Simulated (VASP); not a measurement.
Crystal: LiCl.

```xyz
2
Lattice="0.0000 2.5648 2.5648 2.5648 0.0000 2.5648 2.5648 2.5648 0.0000" Properties=species:S:1:pos:R:3 pbc="T T T"
Li    0.0000    0.0000    0.0000
Cl    2.5648    2.5648    2.5648
```

| Quantity | Value |
| --- | --- |
| Program | VASP 6.6.1 |
| Task | relaxation of cell and atoms |
| Functional | LDA |
| Potentials or basis | VASP PAW LDA potentials, release 64 (Li_sv, Cl) |
| Cutoff | 750 eV |
| k mesh | 14 × 14 × 14 |
| Occupations | fermi-dirac, width 0.1 eV |
| Spin | no spin polarisation |

At the start: pressure -3.3 GPa; volume 16.87 Å³/atom.

Where does the relaxation end?

Over 4 steps the energy falls by 18.0 meV/atom and the volume is 15.27 Å³/atom (-9.5 %); space group Fm-3m (No. 225, to 0.1 Å) before and after.

Step by step:
| step | energy change (eV) | largest force (eV/Å) | pressure (GPa) | volume (Å³) |
| --- | --- | --- | --- | --- |
| 1 | 0.0000 | 0.0000 | -3.30 | 33.74 |
| 2 | -0.0270 | 0.0000 | -1.80 | 32.07 |
| 3 | -0.0359 | 0.0000 | -0.19 | 30.69 |
| 4 | -0.0360 | 0.0000 | 0.01 | 30.54 |

Final structure:
```cif
data_structure
_symmetry_space_group_name_H-M 'P 1'
_symmetry_Int_Tables_number 1
_cell_length_a 3.5086
_cell_length_b 3.5086
_cell_length_c 3.5086
_cell_angle_alpha 60.000
_cell_angle_beta 60.000
_cell_angle_gamma 60.000
_cell_volume 30.54
loop_
_atom_site_label
_atom_site_type_symbol
_atom_site_fract_x
_atom_site_fract_y
_atom_site_fract_z
_atom_site_occupancy
Li1 Li 0.00000 0.00000 0.00000 1
Cl1 Cl 0.50000 0.50000 0.50000 1
```

Run time: the LDA cell relaxation behind this (2 atoms in its input) took 84 s of wall time on one MPI rank of Intel Xeon (Emerald Rapids). The command was `mpirun -np 1 vasp_std > vasp.out`. The host was shared, so the time is rough.
